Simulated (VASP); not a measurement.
Wanted: the native input for a VASP 6.6.1 run.

* Task: single point
* Functional: PBEsol
* Potentials or basis: VASP PAW PBE potentials, release 64 (Pt, P)
* Cutoff: 520 eV
* k mesh: 12 × 12 × 12
* Occupations: gaussian, width 0.05 eV
* Spin: no spin polarisation
* Dipole correction: no
* Further INCAR settings: ALGO = Normal; EDIFF = 1e-07; NBANDS = 14

The structure of PPt lies in POSCAR:

```
PPt
1.0
    0.0000000000      2.6512946464      2.6512946464
    2.6512946464      0.0000000000      2.6512946464
    2.6512946464      2.6512946464      0.0000000000
Pt P
1 1
Direct
    0.0000000000      0.0000000000      0.0000000000
    0.2650869689      0.2349130311      0.2650869689
```

This cell differs from its parent crystal: atom 2 (P) moved 0.08 Å along y.

One way to write it, as run:

INCAR

```
SYSTEM = PPt
ALGO = Normal
EDIFF = 1E-7
ENCUT = 520
GGA = PS
ISIF = 2
ISMEAR = 0
LASPH = .True.
LCHARG = .True.
LELF = .True.
LREAL = .False.
LVHAR = .True.
LWAVE = .False.
NBANDS = 14
NELM = 80
PREC = Accurate
SIGMA = 0.05
```

KPOINTS

```
k-points
0
Gamma
  12 12 12
  0 0 0
```

Potentials or basis: VASP PAW PBE potentials, release 64 (Pt, P).

Command:

```sh
$ cat potpaw_PBE.64/Pt/POTCAR potpaw_PBE.64/P/POTCAR > POTCAR
$ mpirun -np 1 vasp_std > vasp.out
```

It gave:

```
Pressure               : 0.5 GPa
Largest force          : 0.928 eV/Å
Band gap on the k mesh : zero (an odd number of electrons rules out a gap without spin polarisation)
```

Caveat: the cell differs from its parent crystal (atom 2 (P) moved 0.08 Å along y); the PAW data sets were made with another functional, which shifts forces and pressure a little; spin-orbit coupling is left out, which moves the levels of the heavy elements.

Wall time 3.7 min on 1 thread of Intel Xeon 8259CL (shared host), peak memory 0.28 GiB.
